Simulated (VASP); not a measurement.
# AcS2 (Fm-3m) in VASP: a series of runs, part 2 of 2

VASP 6.6.1. The steps go on from the part before.

### 4 Single point, PBE (29.23 Å³/atom)

This run uses another cell than the first one, of 29.23 Å³/atom.

Contents of INCAR:

```
PREC = Accurate
ENCUT = 500
EDIFF = 1E-6
ISMEAR = 0
SIGMA = 0.05
LREAL = False
LASPH = True
NELM = 200
ALGO = Normal
ISIF = 2
LWAVE = False
LCHARG = False
GGA = PE
NBANDS = 18
GGA_COMPAT = False
LMAXMIX = 6
```

Contents of KPOINTS:

```
regular mesh
0
Gamma
  8 8 8
```

Contents of POSCAR:

```
AcS2
1.0
    0.0000000000      3.5260496220      3.5260496220
    3.5260496220      0.0000000000      3.5260496220
    3.5260496220      3.5260496220      0.0000000000
Ac S
1 2
Direct
    0.0000000000      0.0000000000      0.0000000000
    0.2500000000      0.2500000000      0.2500000000
    0.7500000000      0.7500000000      0.7500000000
```

Potentials or basis: VASP PAW PBE potentials, release 64 (Ac, S).

The run is started by

```console
> cat potpaw_PBE.64/Ac/POTCAR potpaw_PBE.64/S/POTCAR > POTCAR
> mpirun -np 1 vasp_std > vasp.out
```

OUTCAR:

```text
PREC = Accurate
   ENCUT = 500
   EDIFF = 1E-6
   ISMEAR = 0
   LREAL = False
   LASPH = True
   NELM = 200
   ISIF = 2
   GGA = PE

 ion  position               nearest neighbor table
   1  0.000  0.000  0.000-   3 3.05   3 3.05   3 3.05   2 3.05   3 3.05   2 3.05   2 3.05   2 3.05

   2  0.250  0.250  0.250-   1 3.05   1 3.05   1 3.05   1 3.05
   3  0.750  0.750  0.750-   1 3.05   1 3.05   1 3.05   1 3.05

  LATTYP: Found a face centered cubic cell.
 ALAT       =     7.0520992440

  Lattice vectors:

 A1 = (   0.0000000000,   3.5260496220,   3.5260496220)
 A2 = (   3.5260496220,   0.0000000000,   3.5260496220)
 A3 = (   3.5260496220,   3.5260496220,   0.0000000000)

Analysis of symmetry for initial positions (statically):
=====================================================================
 Subroutine PRICEL returns:
 Original cell was already a primitive cell.

 Routine SETGRP: Setting up the symmetry group for a
 face centered cubic supercell.

 Subroutine GETGRP returns: Found 48 space group operations
 (whereof 48 operations were pure point group operations)
 out of a pool of 48 trial point group operations.

The static configuration has the point symmetry O_h .

Analysis of symmetry for dynamics (positions and initial velocities):
=====================================================================
 Subroutine PRICEL returns:
 Original cell was already a primitive cell.

 Routine SETGRP: Setting up the symmetry group for a
 face centered cubic supercell.

 Subroutine GETGRP returns: Found 48 space group operations
 (whereof 48 operations were pure point group operations)
 out of a pool of 48 trial point group operations.

The dynamic configuration has the point symmetry O_h .

 Subroutine INISYM returns: Found 48 space group operations
 (whereof 48 operations are pure point group operations),
 and found     1 'primitive' translations
[... 108 lines left out ...]
   NELECT =      23.0000    total number of electrons
   NUPDOWN=      -1.0000    fix difference up-down
   EMIN   =  10.00;   EMAX   =-10.00  energy-range for DOS
[... 5 lines left out ...]
     AMIX     =   0.40;   BMIX     =  1.00
     AMIX_MAG =   1.60;   BMIX_MAG =  1.00
  volume/ion in A,a.u.               =      29.23       197.23
  Fermi-wavevector in a.u.,A,eV,Ry     =   1.047978  1.980392 14.942719  1.098259
  Thomas-Fermi vector in A             =   2.182881
   LORBIT       =      0    0 simple, 1 ext, 2 COOP (PROOUT), +10 PAW based schemes
   GGA     = PE    functional components
   LHFCALC =     F    Hartree Fock is set to
   AEXX    =    0.0000 exact exchange contribution
   IVDW    =     0    specifies the selected vdW correction
   LEPSILON=     F    determine dielectric tensor
   LRPA    =     F    only Hartree local field effects (RPA)
 non-spin polarized calculation
 Gauss-broadening in eV      SIGMA  =   0.05
  energy-cutoff  :      500.00
  volume of cell :       87.68
 maximum number of plane-waves:      2252
   NGX = 19   NGY = 19   NGZ = 19

 number of electron      22.9999997 magnetization

 Free energy of the ion-electron system (eV)
  ---------------------------------------------------
  ext. energy  EPLUGINS =         0.00000000
  ---------------------------------------------------
  free energy    TOTEN  =       -16.87879859 eV

  energy without entropy =      -16.86782807  energy(sigma->0) =      -16.87331333

 E-fermi :   3.4284     XC(G=0):  -9.0605

 val. band max:        3.4220212355   @ k =   0.2500   0.1250   0.0000
 cond. band min:       3.4313638894   @ k =  -0.3750   0.2500   0.0000
 fundamental gap:      0.0093426539
 Fermi energy:         3.4283585070

 k-point     1 :       0.0000    0.0000    0.0000
  band No.  band energies     occupation
      1     -30.0483      2.00000
      2      -9.8137      2.00000
      3      -9.8137      2.00000
      4      -9.8137      2.00000
      5      -8.1534      2.00000
      6      -6.8009      2.00000
[... 481 lines left out ...]
      5      -7.1761      2.00000
      6      -6.6485      2.00000
[... 10 lines left out ...]
     17       9.9486      0.00000
     18      10.0150      0.00000

 [... further k-points ...]

------------------------ aborting loop because EDIFF is reached ----------------------------------------

  FORCE on cell =-STRESS in cart. coord.  units (eV):
  Direction    XX          YY          ZZ          XY          YZ          ZX
  --------------------------------------------------------------------------------------
  -------------------------------------------------------------------------------------
  Total       -0.0301763     -0.0301763     -0.0301763      0.0000000      0.0000000     -0.0000000
  in kB       -0.5514181     -0.5514181     -0.5514181      0.0000000      0.0000000     -0.0000000
  external PRESSURE =      -0.5514181 kB  Pullay stress =       0.0000000 kB

 VOLUME and BASIS-vectors are now :
 -----------------------------------------------------------------------------
  energy-cutoff  :      500.00
  volume of cell :       87.68
      direct lattice vectors                 reciprocal lattice vectors
     0.000000000  3.526049622  3.526049622    -0.141801748  0.141801748  0.141801748
     3.526049622  0.000000000  3.526049622     0.141801748 -0.141801748  0.141801748
     3.526049622  3.526049622  0.000000000     0.141801748  0.141801748 -0.141801748

 POSITION                                       TOTAL-FORCE (eV/Angst)
 -----------------------------------------------------------------------------------
      0.00000      0.00000      0.00000         0.000000      0.000000      0.000000
      1.76302      1.76302      1.76302         0.000000     -0.000000      0.000000
      5.28907      5.28907      5.28907        -0.000000     -0.000000     -0.000000
 -----------------------------------------------------------------------------------
    total drift:                                0.000000      0.000000      0.000000

  FREE ENERGIE OF THE ION-ELECTRON SYSTEM (eV)
  ---------------------------------------------------
  free  energy   TOTEN  =       -16.8787985946 eV

  energy  without entropy=      -16.8678280684  energy(sigma->0) =      -16.87331333
```

stdout:

```text
POSCAR found type information on POSCAR AcS
 POSCAR found :  2 types and       3 ions
 scaLAPACK will be used
 LDA part: xc-table for (Slater+PW92), standard interpolation
 POSCAR, INCAR and KPOINTS ok, starting setup
 FFT: planning ... GRIDC
 FFT: planning ... GRID_SOFT
 FFT: planning ... GRID
 WAVECAR not read
 entering main loop
```

Run time: 87 s. Hardware: 1 thread of Intel Xeon 8259CL, shared host; peak memory 0.2 GiB.

Results:

```yaml
Free_energy: -16.8788 eV
Pressure: -0.1 GPa
Band_gap_on_the_k_mesh: zero (an odd number of electrons rules out a gap without spin polarisation)
```

Caveat: spin-orbit coupling is left out, which moves the levels of the heavy elements; an odd number of electrons without spin polarisation forces a metal; a magnetic or distorted state may lie lower.

### 5 Single point, PBEsol

This run uses another cell than the first one, of 29.23 Å³/atom.

Contents of INCAR:

```
SYSTEM = AcS2
  PREC = Accurate
  ENCUT = 500
  EDIFF = 1E-6
  ISMEAR = 0
  SIGMA = 0.05
  LREAL = .FALSE.
  LASPH = .TRUE.
  NELM = 200
  ALGO = Normal
  ISIF = 2
  LWAVE = .FALSE.
  LCHARG = .TRUE.
  GGA = PS
  LELF = .TRUE.
  LVHAR = .TRUE.
  NBANDS = 18
  GGA_COMPAT = .FALSE.
  LMAXMIX = 6
```

Contents of KPOINTS:

```
regular mesh
0
G
  8 8 8
  0 0 0
```

POSCAR is that of step 4.

The run is started by

```console
> cat potpaw_PBE.64/Ac/POTCAR potpaw_PBE.64/S/POTCAR > POTCAR
> mpirun -np 1 vasp_std > vasp.out
```

Run time: 83 s. Hardware: 1 thread of Intel Xeon 8259CL, shared host; peak memory 0.21 GiB.

It converged, with:

```
Free energy            : -17.8465 eV
Pressure               : -2.6 GPa
Band gap on the k mesh : zero (an odd number of electrons rules out a gap without spin polarisation)
```

Levels at points of the mesh, in eV from the Fermi level:
```
           k point  band 7  band 8  band 9  band 10  band 11  band 12  band 13  band 14  band 15  band 16
(0.00, 0.00, 0.00)   -2.73   -2.73   -2.73     0.05     0.05     0.05     3.60     3.60     4.61     7.22
(0.50, 0.00, 0.00)   -2.06   -2.06   -1.50    -1.13    -0.68    -0.68     4.41     4.41     5.17     5.99
(0.50, 0.50, 0.00)   -3.34   -1.53   -1.53    -0.31    -0.31     0.31     3.35     5.48     5.51     5.53
```

Caveat: the PAW data sets were made with another functional, which shifts forces and pressure a little; spin-orbit coupling is left out, which moves the levels of the heavy elements; an odd number of electrons without spin polarisation forces a metal; a magnetic or distorted state may lie lower.

### 6 Single point, LDA

This run uses another cell than the first one, of 29.23 Å³/atom.

Contents of INCAR:

```
PREC = Accurate
ENCUT = 500
EDIFF = 1E-6
ISMEAR = 0
SIGMA = 0.05
LREAL = False
LASPH = True
NELM = 200
ALGO = Normal
ISIF = 2
LWAVE = False
LCHARG = False
GGA = CA
NBANDS = 18
GGA_COMPAT = False
LMAXMIX = 6
```

Contents of KPOINTS:

```
regular mesh
0
Gamma
  8 8 8
```

POSCAR is that of step 5.

Potentials or basis: VASP PAW LDA potentials, release 64 (Ac, S).

The run is started by

```console
> cat potpaw_LDA.64/Ac/POTCAR potpaw_LDA.64/S/POTCAR > POTCAR
> mpirun -np 1 vasp_std > vasp.out
```

Wall time 81 s (1 thread of Intel Xeon 8259CL, shared host); peak memory 0.18 GiB.

The run converged. Its results:

```yaml
Free_energy: -18.6234 eV
Pressure: -4.0 GPa
Band_gap_on_the_k_mesh: zero (an odd number of electrons rules out a gap without spin polarisation)
```

Levels at points of the mesh, in eV from the Fermi level:
| k point | band 9 | band 10 | band 11 | band 12 | band 13 | band 14 |
| --- | --- | --- | --- | --- | --- | --- |
| (0.00, 0.00, 0.00) | -2.73 | 0.05 | 0.05 | 0.05 | 3.53 | 3.53 |
| (0.50, 0.00, 0.00) | -1.51 | -1.13 | -0.67 | -0.67 | 4.33 | 4.33 |
| (0.50, 0.50, 0.00) | -1.52 | -0.31 | -0.31 | 0.30 | 3.26 | 5.38 |

Caveat: the cell stands under tension; spin-orbit coupling is left out, which moves the levels of the heavy elements; an odd number of electrons without spin polarisation forces a metal; a magnetic or distorted state may lie lower.

### 7 Overview

```csv
level,potentials or basis,cell,gap on the mesh (eV),pressure (GPa)
PBE,"VASP PAW PBE potentials, release 64 (Ac, S)","a = 4.953 Å, angles 60.0°, 3 atoms",none,1.1
PBE,"VASP PAW PBE potentials, release 64 (Ac, S)","a = 4.995 Å, angles 60.0°, 3 atoms",none,-0.3
PBE,"VASP PAW PBE potentials, release 64 (Ac, S)","a = 4.987 Å, angles 60.0°, 3 atoms",none,-0.1
PBEsol,"VASP PAW PBE potentials, release 64 (Ac, S)","a = 4.987 Å, angles 60.0°, 3 atoms",none,-2.6
LDA,"VASP PAW LDA potentials, release 64 (Ac, S)","a = 4.987 Å, angles 60.0°, 3 atoms",none,-4.0
```

Alike in all rows: task single point; no spin polarisation; k mesh 8 × 8 × 8; cutoff (eV) 500; smearing gaussian 0.05 eV.

Caveats: spin-orbit coupling is left out, which moves the levels of the heavy elements; an odd number of electrons without spin polarisation forces a metal; a magnetic or distorted state may lie lower; the PAW data sets were made with another functional, which shifts forces and pressure a little (at least some runs); the cell stands under tension (at least some runs).

Total energies depend on the potentials used, so only differences within one code and one set of settings carry meaning.
